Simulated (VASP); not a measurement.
# AlNi3 (R-3m) in VASP: notebook

The runs below take AlNi3 through single point, with PBEsol.

Everything below comes from runs of VASP 6.6.1. Logs are shortened: lines on timing, memory, paths and dates and some standing lists are left out, and cuts for length are marked.

### Step 1. The cell of the first run

It takes space group R-3m (No. 166, trigonal). Conventional cell: a = 3.966 Å, b = 3.966 Å, c = 9.033 Å, α = 90.00°, β = 90.00°, γ = 120.00°. Within 3.0 Å of Al (site symmetry -3m) lie 14 Ni at 2.26 to 2.74 Å. Within 3.0 Å of Ni (site symmetry 3m) lie 4 Al at 2.26 to 2.41 Å and 10 Ni at 2.26 to 2.74 Å. Ni (site symmetry -3m) has 8 Ni at 2.26 to 2.41 Å and 6 Al at 2.74 Å within 3.0 Å.

### Step 2. Single point, PBEsol (10.26 Å³/atom)

INCAR

```
PREC = Accurate
ENCUT = 520
EDIFF = 1E-7
ISMEAR = 0
SIGMA = 0.15
LREAL = F
LASPH = T
NELM = 60
ALGO = Fast
ISIF = 2
LWAVE = F
LCHARG = F
GGA = PS
NBANDS = 24
```

KPOINTS

```
Automatic mesh
0
Gamma
  14 14 14
```

POSCAR

```
AlNi3
1.0
   -0.1312515858      2.6732694779      2.6732694779
    2.6732694779     -0.1312515858      2.6732694779
    2.6732694779      2.6732694779     -0.1312515858
Al Ni
1 3
Direct
    0.5000000000      0.5000000000      0.5000000000
    0.2500000000      0.2500000000      0.2500000000
    0.0000000000      0.0000000000      0.0000000000
    0.7500000000      0.7500000000      0.7500000000
```

Potentials or basis: VASP PAW PBE potentials, release 64 (Al, Ni).

Launch:

```
$ cat potpaw_PBE.64/Al/POTCAR potpaw_PBE.64/Ni/POTCAR > POTCAR
$ mpirun -np 1 vasp_std > vasp.out
```

OUTCAR:

```text
PREC = Accurate
   ENCUT = 520
   EDIFF = 1E-7
   ISMEAR = 0
   LREAL = F
   LASPH = T
   NELM = 60
   ISIF = 2
   GGA = PS

 ion  position               nearest neighbor table
   1  0.500  0.500  0.500-   2 2.26   4 2.26   2 2.41   2 2.41   2 2.41   4 2.41   4 2.41   4 2.41
                             3 2.74   3 2.74   3 2.74   3 2.74   3 2.74   3 2.74
   2  0.250  0.250  0.250-   1 2.26   3 2.26   3 2.41   3 2.41   3 2.41   1 2.41   1 2.41   1 2.41
                             4 2.74   4 2.74   4 2.74   4 2.74   4 2.74   4 2.74
   3  0.000  0.000  0.000-   2 2.26   4 2.26   4 2.41   4 2.41   4 2.41   2 2.41   2 2.41   2 2.41
                             1 2.74   1 2.74   1 2.74   1 2.74   1 2.74   1 2.74
   4  0.750  0.750  0.750-   1 2.26   3 2.26   1 2.41   1 2.41   1 2.41   3 2.41   3 2.41   3 2.41
                             2 2.74   2 2.74   2 2.74   2 2.74   2 2.74   2 2.74

  LATTYP: Found a trigonal (rhomboedric) cell.
 ALAT       =     3.7828516204
 COS(alpha) =     0.4503594078

  Lattice vectors:

 A1 = (  -0.1312515858,   2.6732694779,   2.6732694779)
 A2 = (   2.6732694779,  -0.1312515858,   2.6732694779)
 A3 = (   2.6732694779,   2.6732694779,  -0.1312515858)

Analysis of symmetry for initial positions (statically):
=====================================================================
 Subroutine PRICEL returns:
 Original cell was already a primitive cell.

 Routine SETGRP: Setting up the symmetry group for a
 trigonal (rhombohedral) supercell.

 Subroutine GETGRP returns: Found 12 space group operations
 (whereof 12 operations were pure point group operations)
 out of a pool of 12 trial point group operations.

The static configuration has the point symmetry D_3d.

Analysis of symmetry for dynamics (positions and initial velocities):
=====================================================================
 Subroutine PRICEL returns:
 Original cell was already a primitive cell.

 Routine SETGRP: Setting up the symmetry group for a
 trigonal (rhombohedral) supercell.

 Subroutine GETGRP returns: Found 12 space group operations
 (whereof 12 operations were pure point group operations)
 out of a pool of 12 trial point group operations.

The dynamic configuration has the point symmetry D_3d.

 Subroutine INISYM returns: Found 12 space group operations
 (whereof 12 operations are pure point group operations),
 and found     1 'primitive' translations

----------------------------------------------------------------------------------------

                                     Primitive cell

  volume of cell :      41.0200

  direct lattice vectors                    reciprocal lattice vectors
    -0.131251586  2.673269478  2.673269478    -0.173796751  0.182770370  0.182770370
     2.673269478 -0.131251586  2.673269478     0.182770370 -0.173796751  0.182770370
     2.673269478  2.673269478 -0.131251586     0.182770370  0.182770370 -0.173796751

  length of vectors
     3.782851620  3.782851620  3.782851620     0.311472834  0.311472834  0.311472834

  position of ions in fractional coordinates (direct lattice)
     0.500000000  0.500000000  0.500000000
     0.250000000  0.250000000  0.250000000
     0.000000000  0.000000000  0.000000000
     0.750000000  0.750000000  0.750000000

  ion indices of the primitive-cell ions
   primitive index   ion index
                 1           1
                 2           2
                 3           3
                 4           4

----------------------------------------------------------------------------------------

 KPOINTS: Automatic mesh

Automatic generation of k-mesh.
 Grid dimensions read from file:
 generate k-points for:   14   14   14

 Generating k-lattice:

  Cartesian coordinates                     Fractional coordinates (reciprocal lattice)
    -0.012414054  0.013055026  0.013055026     0.071428571  0.000000000 -0.000000000
     0.013055026 -0.012414054  0.013055026     0.000000000  0.071428571 -0.000000000
     0.013055026  0.013055026 -0.012414054     0.000000000  0.000000000  0.071428571

  Length of vectors
     0.022248060  0.022248060  0.022248060

  Shift w.r.t. Gamma in fractional coordinates (k-lattice)
     0.000000000  0.000000000  0.000000000

 Subroutine IBZKPT returns following result:
 ===========================================

 Found    288 irreducible k-points:

 Following reciprocal coordinates:
            Coordinates               Weight
  0.000000  0.000000  0.000000      1.000000
  0.071429 -0.000000 -0.000000      6.000000
  0.142857  0.000000 -0.000000      6.000000
  0.214286  0.000000  0.000000      6.000000
  0.285714 -0.000000 -0.000000      6.000000
  0.357143  0.000000  0.000000      6.000000
[... 16 lines left out ...]
  0.214286  0.142857  0.000000     12.000000
  0.285714  0.142857 -0.000000     12.000000
 [... further k-points ...]
   k-points           NKPTS =    288   k-points in BZ     NKDIM =    288   number of bands    NBANDS=     24
   number of dos      NEDOS =    301   number of ions     NIONS =      4
   total plane-waves  NPLWV =  21952
   dimension x,y,z NGX =    28 NGY =   28 NGZ =   28
   dimension x,y,z NGXF=    56 NGYF=   56 NGZF=   56
   ions per type =               1   3
   NGX,Y,Z   is equivalent  to a cutoff of  12.31, 12.31, 12.31 a.u.
   NGXF,Y,Z  is equivalent  to a cutoff of  24.61, 24.61, 24.61 a.u.
 SYSTEM =  unknown system
   PREC   = accura    normal or accurate (medium, high low for compatibility)
   ISTART =      0    job   : 0-new  1-cont  2-samecut
   ICHARG =      2    charge: 1-file 2-atom 10-const
   ISPIN  =      1    spin polarized calculation?
   LNONCOLLINEAR =      F non collinear calculations
   LSORBIT =      F    spin-orbit coupling
   LASPH  =      T    aspherical Exc in radial PAW
   ENCUT  =  520.0 eV  38.22 Ry    6.18 a.u.   7.03  7.03  7.03*2*pi/ulx,y,z
   NELM   =     60;   NELMIN=  2; NELMDL= -5     # of ELM steps
   EDIFF  = 0.1E-06   stopping-criterion for ELM
   LREAL  =      F    real-space projection
   EDIFFG = 0.1E-05   stopping-criterion for IOM
   NSW    =      0    number of steps for IOM
   IBRION =     -1    ionic relax: 0-MD 1-quasi-New 2-CG
   NFREE  =      0    steps in history (QN), initial steepest desc. (CG)
   ISIF   =      2    stress and relaxation
   ISYM   =      2    0-nonsym 1-usesym 2-fastsym
   POTIM  = 0.5000    time-step for ionic-motion
   TEBEG  =    0.0;   TEEND  =   0.0 temperature during run
   PSTRESS=    0.0 pullay stress
   NELECT =      33.0000    total number of electrons
   NUPDOWN=      -1.0000    fix difference up-down
   EMIN   =  10.00;   EMAX   =-10.00  energy-range for DOS
   EFERMI =   0.00;   METHOD = LEGACY
   ISMEAR =     0;   SIGMA  =   0.15  broadening in eV -4-tet -1-fermi 0-gaus
   EFERMI_NEDOS =   21; number of points for ismear=-14 and -15
   IALGO  =     68    algorithm
   IMIX   =      4    mixing-type and parameters
     AMIX     =   0.40;   BMIX     =  1.00
     AMIX_MAG =   1.60;   BMIX_MAG =  1.00
  volume/ion in A,a.u.               =      10.26        69.20
  Fermi-wavevector in a.u.,A,eV,Ry     =   1.522583  2.877264 31.541821  2.318258
  Thomas-Fermi vector in A             =   2.631142
   LORBIT       =      0    0 simple, 1 ext, 2 COOP (PROOUT), +10 PAW based schemes
   GGA     = PS    functional components
   LHFCALC =     F    Hartree Fock is set to
   AEXX    =    0.0000 exact exchange contribution
   IVDW    =     0    specifies the selected vdW correction
   LEPSILON=     F    determine dielectric tensor
   LRPA    =     F    only Hartree local field effects (RPA)
 non-spin polarized calculation
 RMM-DIIS sequential band-by-band and
 Gauss-broadening in eV      SIGMA  =   0.15
  energy-cutoff  :      520.00
  volume of cell :       41.02
 maximum number of plane-waves:      1127
   NGX = 15   NGY = 15   NGZ = 15

 number of electron      33.0000028 magnetization

 Free energy of the ion-electron system (eV)
  ---------------------------------------------------
  ext. energy  EPLUGINS =         0.00000000
  ---------------------------------------------------
  free energy    TOTEN  =       -23.76982091 eV

  energy without entropy =      -23.74235056  energy(sigma->0) =      -23.75608573

 E-fermi :  10.8279     XC(G=0): -13.3457

 val. band max:       10.8279002608   @ k =  -0.3571   0.5000   0.1429
 cond. band min:      10.8297098969   @ k =  -0.4286  -0.4286   0.1429
 fundamental gap:      0.0018096362
 Fermi energy:        10.8279174890

 k-point     1 :       0.0000    0.0000    0.0000
  band No.  band energies     occupation
      1       0.1042      2.00000
      2       6.7979      2.00000
      3       6.7979      2.00000
      4       6.9345      2.00000
      5       6.9345      2.00000
      6       7.1157      2.00000
[... 16 lines left out ...]
     23      19.1559      0.00000
     24      19.9418      0.00000

 k-point     2 :       0.0714   -0.0000   -0.0000
  band No.  band energies     occupation
      1       0.1818      2.00000
      2       6.7519      2.00000
      3       6.7929      2.00000
      4       6.9049      2.00000
      5       7.0182      2.00000
      6       7.1569      2.00000
[... 16 lines left out ...]
     23      19.2746      0.00000
     24      19.7063      0.00000

 k-point     3 :       0.1429    0.0000   -0.0000
  band No.  band energies     occupation
      1       0.4128      2.00000
      2       6.7052      2.00000
      3       6.7724      2.00000
      4       6.8150      2.00000
      5       7.1730      2.00000
      6       7.2731      2.00000
[... 16 lines left out ...]
     23      19.3418      0.00000
     24      19.3623      0.00000
[... 514 lines left out ...]
 k-point    23 :       0.2143    0.1429    0.0000
  band No.  band energies     occupation
      1       0.8146      2.00000
      2       6.2799      2.00000
      3       6.9969      2.00000
      4       7.0638      2.00000
      5       7.2862      2.00000
      6       7.3082      2.00000
[... 16 lines left out ...]
     23      18.9510      0.00000
     24      20.8355      0.00000

 k-point    24 :       0.2857    0.1429   -0.0000
  band No.  band energies     occupation
      1       1.2426      2.00000
      2       6.0992      2.00000
      3       6.8569      2.00000
      4       7.1116      2.00000
      5       7.4121      2.00000
      6       7.4855      2.00000
[... 16 lines left out ...]
     23      19.0265      0.00000
     24      21.0119      0.00000

 [... further k-points ...]

------------------------ aborting loop because EDIFF is reached ----------------------------------------

  FORCE on cell =-STRESS in cart. coord.  units (eV):
  Direction    XX          YY          ZZ          XY          YZ          ZX
  --------------------------------------------------------------------------------------
  -------------------------------------------------------------------------------------
  Total        4.3670081      4.3670081      4.3670081      2.6698524      2.6698524      2.6698524
  in kB      170.5685359    170.5685359    170.5685359    104.2802763    104.2802763    104.2802763
  external PRESSURE =     170.5685359 kB  Pullay stress =       0.0000000 kB

 VOLUME and BASIS-vectors are now :
 -----------------------------------------------------------------------------
  energy-cutoff  :      520.00
  volume of cell :       41.02
      direct lattice vectors                 reciprocal lattice vectors
    -0.131251586  2.673269478  2.673269478    -0.173796751  0.182770370  0.182770370
     2.673269478 -0.131251586  2.673269478     0.182770370 -0.173796751  0.182770370
     2.673269478  2.673269478 -0.131251586     0.182770370  0.182770370 -0.173796751

 POSITION                                       TOTAL-FORCE (eV/Angst)
 -----------------------------------------------------------------------------------
      2.60764      2.60764      2.60764        -0.000000     -0.000000      0.000000
      1.30382      1.30382      1.30382         0.078619      0.078619      0.078619
      0.00000      0.00000      0.00000        -0.000000      0.000000      0.000000
      3.91147      3.91147      3.91147        -0.078619     -0.078619     -0.078619
 -----------------------------------------------------------------------------------
    total drift:                                0.000000     -0.000000      0.000000

  FREE ENERGIE OF THE ION-ELECTRON SYSTEM (eV)
  ---------------------------------------------------
  free  energy   TOTEN  =       -23.7698209079 eV

  energy  without entropy=      -23.7423505570  energy(sigma->0) =      -23.75608573
```

Run time: 3.3 min. Hardware: 1 thread of Intel Xeon Platinum 8488C (Sapphire Rapids), shared host; peak memory 0.34 GiB.

Results:

* Free energy: -23.7698 eV
* Pressure: 17.1 GPa
* Largest force: 0.136 eV/Å
* Band gap on the k mesh: zero (an odd number of electrons rules out a gap without spin polarisation)

Forces on the atoms (eV/Å):
```
Al   0.000  0.000  0.000
Ni   0.079  0.079  0.079
Ni   0.000  0.000  0.000
Ni  -0.079 -0.079 -0.079
```

Stress tensor (GPa, compression positive):
```
17.06 10.43 10.43
10.43 17.06 10.43
10.43 10.43 17.06
```

Levels at points of the mesh, in eV from the Fermi level:
```csv
k point,band 14,band 15,band 16,band 17,band 18,band 19
"(0.00, 0.00, 0.00)",-0.63,-0.53,-0.53,5.33,5.33,6.02
"(0.50, 0.00, 0.00)",-0.60,-0.58,-0.49,-0.16,4.56,4.64
"(0.50, 0.50, 0.00)",-0.83,-0.66,-0.47,-0.42,-0.29,-0.03
"(0.50, 0.50, 0.50)",-0.85,-0.47,-0.47,-0.14,4.06,4.06
```

Caveat: the cell stands under pressure; the PAW data sets were made with another functional, which shifts forces and pressure a little. Spin polarisation is off, so any magnetic state and its effect on volume and gap are missing.

### Step 3. Single point, PBEsol (10.61 Å³/atom)

This run uses another cell than the first one, of 10.61 Å³/atom.

INCAR

```
SYSTEM = AlNi3
  PREC = Accurate
  ENCUT = 520
  EDIFF = 1E-6
  ISMEAR = 0
  SIGMA = 0.15
  LREAL = .FALSE.
  LASPH = .TRUE.
  NELM = 80
  ALGO = Fast
  ISIF = 2
  LWAVE = .FALSE.
  LCHARG = .TRUE.
  GGA = PS
  LELF = .TRUE.
  LVHAR = .TRUE.
  NBANDS = 24
```

KPOINTS

```
regular mesh
0
G
  14 14 14
  0 0 0
```

POSCAR

```
AlNi3
1.0
    0.3466711212      2.9519150177      2.9519150177
    2.9519150177      0.3466711212      2.9519150177
    2.9519150177      2.9519150177      0.3466711212
Al Ni
1 3
Direct
    0.5000000000      0.5000000000      0.5000000000
    0.2500000000      0.2500000000      0.2500000000
    0.0000000000      0.0000000000      0.0000000000
    0.7500000000      0.7500000000      0.7500000000
```

Potentials or basis: VASP PAW PBE potentials, release 64 (Al, Ni).

Launch:

```
$ cat potpaw_PBE.64/Al/POTCAR potpaw_PBE.64/Ni/POTCAR > POTCAR
$ mpirun -np 1 vasp_std > vasp.out
```

Run time: 2.8 min. Hardware: 1 thread of Intel Xeon 6975P-C (Granite Rapids), shared host; peak memory 0.37 GiB.

Results (log left out):

```
Free energy            : -23.2795 eV
Pressure               : 13.8 GPa
Largest force          : 0.125 eV/Å
Band gap on the k mesh : zero (an odd number of electrons rules out a gap without spin polarisation)
```

Forces in eV/Å, atoms in the order of the input:
```
Al   0.000  0.000  0.000
Ni  -0.072 -0.072 -0.072
Ni   0.000  0.000  0.000
Ni   0.072  0.072  0.072
```

Stress tensor (GPa, compression positive):
```
 13.82 -13.91 -13.91
-13.91  13.82 -13.91
-13.91 -13.91  13.82
```

Levels at points of the mesh, in eV from the Fermi level:
```
           k point  band 12  band 13  band 14  band 15  band 16  band 17  band 18  band 19  band 20  band 21
(0.00, 0.00, 0.00)    -0.96    -0.67    -0.67    -0.34    -0.34     3.25     4.27     6.54     6.54     6.72
(0.50, 0.00, 0.00)    -1.67    -1.00    -0.53    -0.48    -0.45    -0.13     3.43     3.99     4.46     4.99
(0.50, 0.50, 0.00)    -1.22    -0.75    -0.69    -0.60    -0.25    -0.24    -0.20    -0.03     3.70     5.88
(0.50, 0.50, 0.50)    -1.77    -0.55    -0.55    -0.34    -0.34    -0.17     5.58     5.58     6.05     6.05
```

Caveat: the cell stands under pressure; the PAW data sets were made with another functional, which shifts forces and pressure a little. Spin polarisation is off, so any magnetic state and its effect on volume and gap are missing.

### Step 4. Single point, PBEsol (10.61 Å³/atom)

This run uses another cell than the first one, of 10.61 Å³/atom.

INCAR

```
ALGO = Fast
EDIFF = 1E-6
ENCUT = 520
GGA = PS
ISIF = 2
ISMEAR = 0
LASPH = True
LCHARG = True
LELF = True
LREAL = False
LVHAR = True
LWAVE = False
NBANDS = 24
NELM = 60
PREC = Accurate
SIGMA = 0.15
```

KPOINTS

```
k-points
0
Gamma
  14 14 14
```

POSCAR

```
AlNi3
1.0
    0.2053516559      2.8745672869      2.8745672869
    2.8745672869      0.2053516559      2.8745672869
    2.8745672869      2.8745672869      0.2053516559
Al Ni
1 3
Direct
    0.5000000000      0.5000000000      0.5000000000
    0.2500000000      0.2500000000      0.2500000000
    0.0000000000      0.0000000000      0.0000000000
    0.7500000000      0.7500000000      0.7500000000
```

Launch:

```
$ cat potpaw_PBE.64/Al/POTCAR potpaw_PBE.64/Ni/POTCAR > POTCAR
$ mpirun -np 1 vasp_std > vasp.out
```

Run time: 2.9 min. Hardware: 1 thread of Intel Xeon 6975P-C (Granite Rapids), shared host; peak memory 0.35 GiB.

The run converged. Its results:

- Free energy: -23.7449 eV
- Pressure: 9.7 GPa
- Largest force: 0.105 eV/Å
- Band gap on the k mesh: zero (an odd number of electrons rules out a gap without spin polarisation)

Forces on the atoms (eV/Å):
```
Al   0.000  0.000  0.000
Ni  -0.061 -0.061 -0.061
Ni   0.000  0.000  0.000
Ni   0.061  0.061  0.061
```

Stress tensor (GPa, compression positive):
```
 9.72 -9.90 -9.90
-9.90  9.72 -9.90
-9.90 -9.90  9.72
```

Levels at points of the mesh, in eV from the Fermi level:
```
           k point  band 12  band 13  band 14  band 15  band 16  band 17  band 18  band 19  band 20  band 21
(0.00, 0.00, 0.00)    -0.96    -0.62    -0.62    -0.46    -0.46     4.20     5.13     6.11     6.11     6.45
(0.50, 0.00, 0.00)    -1.75    -0.88    -0.58    -0.53    -0.45    -0.14     3.86     4.40     4.46     4.95
(0.50, 0.50, 0.00)    -1.15    -0.78    -0.69    -0.65    -0.52    -0.31    -0.27    -0.04     4.01     5.41
(0.50, 0.50, 0.50)    -1.76    -0.57    -0.57    -0.46    -0.46    -0.17     5.08     5.08     5.59     5.59
```

Caveat: the cell stands under pressure; the PAW data sets were made with another functional, which shifts forces and pressure a little. Spin polarisation is off, so any magnetic state and its effect on volume and gap are missing.

### Step 5. Summary

```tsv
cell	further INCAR settings	gap on the mesh (eV)	pressure (GPa)	largest force (eV/Å)
a = 3.783 Å, angles 63.2°, 4 atoms	ALGO = Fast; EDIFF = 1e-07; NBANDS = 24	none	17.1	0.14
a = 4.189 Å, angles 52.2°, 4 atoms	ALGO = Fast; EDIFF = 1e-06; NBANDS = 24	none	13.8	0.13
a = 4.070 Å, angles 55.3°, 4 atoms	ALGO = Fast; EDIFF = 1e-06; NBANDS = 24	none	9.7	0.11
```

Alike in all rows: task single point; level PBEsol; potentials or basis VASP PAW PBE potentials, release 64 (Al, Ni); no spin polarisation; k mesh 14 × 14 × 14; cutoff (eV) 520; smearing gaussian 0.15 eV.

Caveats: the cell stands under pressure; the PAW data sets were made with another functional, which shifts forces and pressure a little.

Total energies depend on the potentials used, so only differences within one code and one set of settings carry meaning.
